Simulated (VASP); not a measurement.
# Ge in VASP: single point with PBE

Aim: the single point of Ge with PBE.

Everything below comes from runs of VASP 6.6.1. Logs are shortened: lines on timing, memory, paths and dates and some standing lists are left out, and cuts for length are marked.

**1. The cell of the first run**

The cell holds a slab with vacuum, 2 atoms: a = 4.073 Å, b = 4.073 Å, c = 28.000 Å, α = 90.00°, β = 90.00°, γ = 120.00°.

**2. Single point, PBE**

INCAR reads:

```
SYSTEM = Ge
PREC     = Accurate       ! precision mode
ENCUT    = 410            ! plane-wave cutoff, eV
EDIFF    = 1E-6           ! SCF threshold, eV
ISMEAR   = 0              ! smearing method
SIGMA    = 0.1            ! smearing width, eV
LREAL    = .FALSE.        ! projectors in reciprocal space
LASPH    = .TRUE.         ! aspherical terms in the spheres
NELM     = 120            ! most SCF steps
ALGO     = Normal         ! electronic algorithm
ISIF     = 2              ! what is computed and relaxed
LWAVE    = .FALSE.        ! write WAVECAR
LCHARG   = .TRUE.         ! write CHGCAR
LDIPOL   = .TRUE.       
IDIPOL   = 3            
DIPOL    = 0.5 0.5 0.500
GGA      = PE             ! functional
LELF     = .TRUE.         ! ELF
LVHAR    = .TRUE.       
LVACPOTAV= .TRUE.       
NBANDS   = 21             ! bands
GGA_COMPAT= .FALSE.      
NELMDL   = -8
```

KPOINTS reads:

```
regular mesh
0
G
  6 6 1
  0 0 0
```

POSCAR reads:

```
Ge
1.0
    4.0729350596      0.0000000000      0.0000000000
   -2.0364675298      3.5272652296      0.0000000000
    0.0000000000      0.0000000000     28.0000000000
Ge
2
Direct
    0.3333333333      0.6666666667      0.5085714286
    0.6666666667      0.3333333333      0.4914285714
```

Potentials or basis: VASP PAW PBE potentials, release 64 (Ge_d).

Started as:

```
$ cat potpaw_PBE.64/Ge_d/POTCAR > POTCAR
$ mpirun -np 1 vasp_std > vasp.out
```

OUTCAR:

```text
SYSTEM = Ge
   PREC = Accurate
   ENCUT = 410
   EDIFF = 1E-6
   ISMEAR = 0
   LREAL = .FALSE.
   LASPH = .TRUE.
   NELM = 120
   ISIF = 2
   GGA = PE
   NELMDL = -8

 ion  position               nearest neighbor table
   1  0.333  0.667  0.509-   2 2.40   2 2.40   2 2.40
   2  0.667  0.333  0.491-   1 2.40   1 2.40   1 2.40

  LATTYP: Found a hexagonal cell.
 ALAT       =     4.0729350596
 C/A-ratio  =     6.8746492616

  Lattice vectors:

 A1 = (   4.0729350596,   0.0000000000,   0.0000000000)
 A2 = (  -2.0364675298,   3.5272652296,   0.0000000000)
 A3 = (   0.0000000000,   0.0000000000,  28.0000000000)

Analysis of symmetry for initial positions (statically):
=====================================================================
 Subroutine PRICEL returns:
 Original cell was already a primitive cell.

 Routine SETGRP: Setting up the symmetry group for a
 hexagonal supercell.

 Subroutine GETGRP returns: Found 12 space group operations
 (whereof 12 operations were pure point group operations)
 out of a pool of 24 trial point group operations.

The static configuration has the point symmetry D_3d.

Analysis of symmetry for dynamics (positions and initial velocities):
=====================================================================
 Subroutine PRICEL returns:
 Original cell was already a primitive cell.

 Routine SETGRP: Setting up the symmetry group for a
 hexagonal supercell.

 Subroutine GETGRP returns: Found 12 space group operations
 (whereof 12 operations were pure point group operations)
 out of a pool of 24 trial point group operations.

The dynamic configuration has the point symmetry D_3d.

 Subroutine INISYM returns: Found 12 space group operations
 (whereof 12 operations are pure point group operations),
 and found     1 'primitive' translations

----------------------------------------------------------------------------------------

                                     Primitive cell

  volume of cell :     402.2570

  direct lattice vectors                    reciprocal lattice vectors
     4.072935060  0.000000000  0.000000000     0.245523188  0.141752879  0.000000000
    -2.036467530  3.527265230  0.000000000     0.000000000  0.283505757  0.000000000
     0.000000000  0.000000000 28.000000000     0.000000000  0.000000000  0.035714286

  length of vectors
     4.072935060  4.072935060 28.000000000     0.283505757  0.283505757  0.035714286

  position of ions in fractional coordinates (direct lattice)
     0.333333333  0.666666667  0.508571429
     0.666666667  0.333333333  0.491428571

  ion indices of the primitive-cell ions
   primitive index   ion index
                 1           1
                 2           2

----------------------------------------------------------------------------------------

 KPOINTS: regular mesh

Automatic generation of k-mesh.
 Grid dimensions read from file:
 generate k-points for:    6    6    1

 Generating k-lattice:

  Cartesian coordinates                     Fractional coordinates (reciprocal lattice)
     0.040920531  0.023625480  0.000000000     0.166666667  0.000000000  0.000000000
     0.000000000  0.047250960  0.000000000     0.000000000  0.166666667  0.000000000
     0.000000000  0.000000000  0.035714286     0.000000000  0.000000000  1.000000000

  Length of vectors
     0.047250960  0.047250960  0.035714286

  Shift w.r.t. Gamma in fractional coordinates (k-lattice)
     0.000000000  0.000000000  0.000000000

 Subroutine IBZKPT returns following result:
 ===========================================

 Found      7 irreducible k-points:

 Following reciprocal coordinates:
            Coordinates               Weight
  0.000000  0.000000  0.000000      1.000000
  0.166667  0.000000  0.000000      6.000000
  0.333333  0.000000  0.000000      6.000000
  0.500000  0.000000  0.000000      3.000000
  0.166667  0.166667  0.000000      6.000000
  0.333333  0.166667  0.000000     12.000000
  0.333333  0.333333  0.000000      2.000000
   k-points           NKPTS =      7   k-points in BZ     NKDIM =      7   number of bands    NBANDS=     21
   number of dos      NEDOS =    301   number of ions     NIONS =      2
   total plane-waves  NPLWV = 150528
   dimension x,y,z NGX =    28 NGY =   28 NGZ =  192
   dimension x,y,z NGXF=    56 NGYF=   56 NGZF=  384
   ions per type =               2
   NGX,Y,Z   is equivalent  to a cutoff of  11.43, 11.43, 11.40 a.u.
   NGXF,Y,Z  is equivalent  to a cutoff of  22.86, 22.86, 22.80 a.u.
 SYSTEM =  Ge
   PREC   = accura    normal or accurate (medium, high low for compatibility)
   ISTART =      0    job   : 0-new  1-cont  2-samecut
   ICHARG =      2    charge: 1-file 2-atom 10-const
   ISPIN  =      1    spin polarized calculation?
   LNONCOLLINEAR =      F non collinear calculations
   LSORBIT =      F    spin-orbit coupling
   LASPH  =      T    aspherical Exc in radial PAW
   ENCUT  =  410.0 eV  30.13 Ry    5.49 a.u.   6.72  6.72 46.23*2*pi/ulx,y,z
   NELM   =    120;   NELMIN=  2; NELMDL= -8     # of ELM steps
   EDIFF  = 0.1E-05   stopping-criterion for ELM
   LREAL  =      F    real-space projection
   EDIFFG = 0.1E-04   stopping-criterion for IOM
   NSW    =      0    number of steps for IOM
   IBRION =     -1    ionic relax: 0-MD 1-quasi-New 2-CG
   NFREE  =      0    steps in history (QN), initial steepest desc. (CG)
   ISIF   =      2    stress and relaxation
   ISYM   =      2    0-nonsym 1-usesym 2-fastsym
   POTIM  = 0.5000    time-step for ionic-motion
   TEBEG  =    0.0;   TEEND  =   0.0 temperature during run
   PSTRESS=    0.0 pullay stress
   NELECT =      28.0000    total number of electrons
   NUPDOWN=      -1.0000    fix difference up-down
   EMIN   =  10.00;   EMAX   =-10.00  energy-range for DOS
   EFERMI =   0.00;   METHOD = LEGACY
   ISMEAR =     0;   SIGMA  =   0.10  broadening in eV -4-tet -1-fermi 0-gaus
   EFERMI_NEDOS =   21; number of points for ismear=-14 and -15
   IALGO  =     38    algorithm
   IMIX   =      4    mixing-type and parameters
     AMIX     =   0.40;   BMIX     =  1.00
     AMIX_MAG =   1.60;   BMIX_MAG =  1.00
  volume/ion in A,a.u.               =     201.13      1357.28
  Fermi-wavevector in a.u.,A,eV,Ry     =   0.673431  1.272600  6.170365  0.453509
  Thomas-Fermi vector in A             =   1.749848
   LORBIT       =      0    0 simple, 1 ext, 2 COOP (PROOUT), +10 PAW based schemes
   GGA     = PE    functional components
   LHFCALC =     F    Hartree Fock is set to
   AEXX    =    0.0000 exact exchange contribution
   IVDW    =     0    specifies the selected vdW correction
   LEPSILON=     F    determine dielectric tensor
   LRPA    =     F    only Hartree local field effects (RPA)
 non-spin polarized calculation
 Gauss-broadening in eV      SIGMA  =   0.10
  energy-cutoff  :      410.00
  volume of cell :      402.26
 maximum number of plane-waves:      7629
 NGX is ok and might be reduce to    28

 number of electron      28.0000026 magnetization

 dipolmoment           0.000000      0.000000      0.000000 electrons x Angstroem

 Free energy of the ion-electron system (eV)
  ---------------------------------------------------
  ext. energy  EPLUGINS =         0.00000000
  ---------------------------------------------------
  free energy    TOTEN  =        -8.00007587 eV

  energy without entropy =       -7.99508239  energy(sigma->0) =       -7.99757913

 E-fermi :  -3.3792     XC(G=0):  -1.6241

 val. band max:       -3.6921276025   @ k =   0.0000   0.0000   0.0000
 cond. band min:      -3.3314711086   @ k =   0.3333   0.3333   0.0000
 fundamental gap:      0.3606564939
 Fermi energy:        -3.3791644601

 k-point     1 :       0.0000    0.0000    0.0000
  band No.  band energies     occupation
      1     -28.1341      2.00000
      2     -28.1341      2.00000
      3     -28.1282      2.00000
      4     -28.1013      2.00000
      5     -28.1013      2.00000
      6     -27.9781      2.00000
[... 13 lines left out ...]
     20       1.0520      0.00000
     21       1.5170      0.00000

 k-point     2 :       0.1667    0.0000    0.0000
  band No.  band energies     occupation
      1     -28.1559      2.00000
      2     -28.1556      2.00000
      3     -28.1371      2.00000
      4     -28.0870      2.00000
      5     -28.0784      2.00000
      6     -27.9724      2.00000
[... 13 lines left out ...]
     20       1.3049      0.00000
     21       1.5285      0.00000

 k-point     3 :       0.3333    0.0000    0.0000
  band No.  band energies     occupation
      1     -28.1799      2.00000
      2     -28.1796      2.00000
      3     -28.1507      2.00000
      4     -28.0811      2.00000
      5     -28.0528      2.00000
      6     -27.9922      2.00000
[... 13 lines left out ...]
     20       2.8239      0.00000
     21       2.9744      0.00000

 k-point     4 :       0.5000    0.0000    0.0000
  band No.  band energies     occupation
      1     -28.1889      2.00000
      2     -28.1885      2.00000
      3     -28.1563      2.00000
      4     -28.0823      2.00000
      5     -28.0433      2.00000
      6     -28.0031      2.00000
[... 13 lines left out ...]
     20       3.7617      0.00000
     21       3.8892      0.00000

 k-point     5 :       0.1667    0.1667    0.0000
  band No.  band energies     occupation
      1     -28.1859      2.00000
      2     -28.1652      2.00000
      3     -28.1471      2.00000
      4     -28.0827      2.00000
      5     -28.0507      2.00000
      6     -27.9851      2.00000
[... 13 lines left out ...]
     20       2.0968      0.00000
     21       2.4759      0.00000

 k-point     6 :       0.3333    0.1667    0.0000
  band No.  band energies     occupation
      1     -28.2126      2.00000
      2     -28.1670      2.00000
      3     -28.1548      2.00000
      4     -28.0817      2.00000
      5     -28.0294      2.00000
      6     -28.0032      2.00000
[... 13 lines left out ...]
     20       3.2503      0.00000
     21       3.4299      0.00000

 k-point     7 :       0.3333    0.3333    0.0000
  band No.  band energies     occupation
      1     -28.2286      2.00000
      2     -28.1582      2.00000
      3     -28.1582      2.00000
      4     -28.0812      2.00000
      5     -28.0095      2.00000
      6     -28.0095      2.00000
[... 13 lines left out ...]
     20       3.4666      0.00000
     21       3.4666      0.00000

------------------------ aborting loop because EDIFF is reached ----------------------------------------

  FORCE on cell =-STRESS in cart. coord.  units (eV):
  Direction    XX          YY          ZZ          XY          YZ          ZX
  --------------------------------------------------------------------------------------
  -------------------------------------------------------------------------------------
  Total        0.3649054      0.3649054      0.0551849      0.0000000      0.0000000      0.0000000
  in kB        1.4534069      1.4534069      0.2197998      0.0000000      0.0000000      0.0000000
  external PRESSURE =       1.0422045 kB  Pullay stress =       0.0000000 kB

 VOLUME and BASIS-vectors are now :
 -----------------------------------------------------------------------------
  energy-cutoff  :      410.00
  volume of cell :      402.26
      direct lattice vectors                 reciprocal lattice vectors
     4.072935060  0.000000000  0.000000000     0.245523188  0.141752879  0.000000000
    -2.036467530  3.527265230  0.000000000     0.000000000  0.283505757  0.000000000
     0.000000000  0.000000000 28.000000000     0.000000000  0.000000000  0.035714286

 POSITION                                       TOTAL-FORCE (eV/Angst)
 -----------------------------------------------------------------------------------
     -0.00000      2.35151     14.24000        -0.000000      0.000000      0.353612
      2.03647      1.17576     13.76000         0.000000     -0.000000     -0.353612
 -----------------------------------------------------------------------------------
    total drift:                                0.000000      0.000000      0.000000

  FREE ENERGIE OF THE ION-ELECTRON SYSTEM (eV)
  ---------------------------------------------------
  free  energy   TOTEN  =        -8.0000758713 eV

  energy  without entropy=       -7.9950823941  energy(sigma->0) =       -7.99757913

 vacuum level on the upper side and lower side of the slab         1.055         1.055
```

Run time: 78 s. Hardware: 1 thread of Intel Xeon 8481C, shared host; peak memory 0.36 GiB.

What came out:

```
Free energy            : -8.0001 eV
Largest force          : 0.354 eV/Å
Band gap on the k mesh : zero (bands 14 and 15 overlap by 0.36 eV)
```

Forces on the atoms (eV/Å):
```
Ge   0.000  0.000  0.354
Ge   0.000  0.000 -0.354
```

Levels at points of the mesh, in eV from the Fermi level:
| k point | band 10 | band 11 | band 12 | band 13 | band 14 | band 15 | band 16 | band 17 | band 18 | band 19 |
| --- | --- | --- | --- | --- | --- | --- | --- | --- | --- | --- |
| (0.00, 0.00, 0.00) | -24.53 | -11.58 | -3.27 | -1.00 | -1.00 | -0.31 | 2.68 | 3.55 | 3.55 | 4.19 |
| (0.50, 0.00, 0.00) | -24.44 | -9.59 | -7.75 | -2.49 | -1.06 | 0.80 | 1.09 | 5.66 | 6.28 | 6.86 |

The gap in the log of VASP goes by the Fermi energy; the results here count the filled bands.